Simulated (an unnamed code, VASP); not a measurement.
## TiSn3O8: VASP beside the unnamed code

```
Ti Sn O
1.0
    -3.17729    3.37850    3.38379
     3.17729   -3.37850    3.38379
     3.17729    3.37850   -3.38379
Ti Sn O
1 3 8
Direct
  0.50000 0.50000 0.00000
  0.00000 0.74881 0.74881
  0.00000 0.25119 0.25119
  0.50000 0.00000 0.50000
  0.68945 0.45167 0.76222
  0.68945 0.92723 0.23778
  0.79975 0.50000 0.29975
  0.80398 0.00000 0.80398
  0.31055 0.07277 0.76222
  0.31055 0.54833 0.23778
  0.20025 0.50000 0.70025
  0.19602 0.00000 0.19602
```

Alike in both runs: functional PBE; k mesh 6 × 6 × 6; no spin polarisation.

The unnamed code relaxed the structure, and its values are those at the end. VASP's run is a single point on that final structure, the one shown.

```csv
,VASP,unnamed code
version,VASP 6.6.1,unnamed code
potentials or method,"VASP PAW PBE potentials, release 64 (Ti_sv, Sn_d, O)","scalar-relativistic, plane waves, PAW"
plane-wave cutoff (eV),600,420
occupations,"gaussian, width 0.01 eV",fixed
valence electrons in the cell,102,102
```

|  | VASP | unnamed code | unnamed code less VASP |
| --- | --- | --- | --- |
| gap on the k mesh at the Fermi level (eV) | 1.71 | 1.72 | +0.012 |
| least direct gap on the mesh (eV) | 1.71 | 1.72 | +0.012 |
| pressure (GPa) | 0.4 | 0.0 | -0.42 |
| rms of the force components (eV/Å) | 0.008 | 0.000 | -0.0079 |

Cost of the runs:

- unnamed code: 41 s of wall time on 4 threads of an Arm Neoverse V2, started by `dft run input.yaml --threads 4 --pin off --max-ram 8192MiB --backend cpu --events-out ev --progress --plain --runs-dir out`.

Each time is that of a single run on a host shared with other jobs, which can slow it. The unnamed code's time covers its whole relaxation, of 6 steps. The unnamed code was a development build.
